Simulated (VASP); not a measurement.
CoSi, 8 atoms in the cell. Symmetry: P2_13, No. 198, cubic system. Conventional cell: a = 4.383 Å, b = 4.383 Å, c = 4.383 Å, α = 90.00°, β = 90.00°, γ = 90.00°. Co (site symmetry 3) has 7 Si at 2.30 to 2.40 Å and 6 Co at 2.70 Å within 3.0 Å. Within 3.0 Å of Si (site symmetry 3) lie 7 Co at 2.30 to 2.40 Å and 6 Si at 2.71 Å. 

| Property | Result |
| --- | --- |
| Program | VASP 6.6.1 |
| Task | relaxation of cell and atoms |
| Functional | LDA |
| Potentials or basis | VASP PAW LDA potentials, release 64 (Co, Si) |
| Cutoff | 600 eV |
| k mesh | 8 × 8 × 8 |
| Occupations | gaussian, width 0.1 eV |
| Spin | no spin polarisation |
| Dipole correction | no |
| Further INCAR settings | ALGO = Normal; EDIFF = 1e-07; IBRION = 2; EDIFFG = -0.002; NSW = 100; ISIF = 3 |

Potentials or basis: VASP PAW LDA potentials, release 64 (Co, Si).

Command:

```console
$ cat potpaw_LDA.64/Co/POTCAR potpaw_LDA.64/Si/POTCAR > POTCAR
$ mpirun -np 1 vasp_std > vasp.out
```

Hardware: 1 thread of Intel Xeon 8259CL, on a shared host.

**Question.** Estimate the wall time of this run.

**Answer.** It took 17 min on 1 thread of Intel Xeon 8259CL (shared host), peak memory 0.26 GiB. Counts: scf iterations 68, k points 45, ion steps 9.
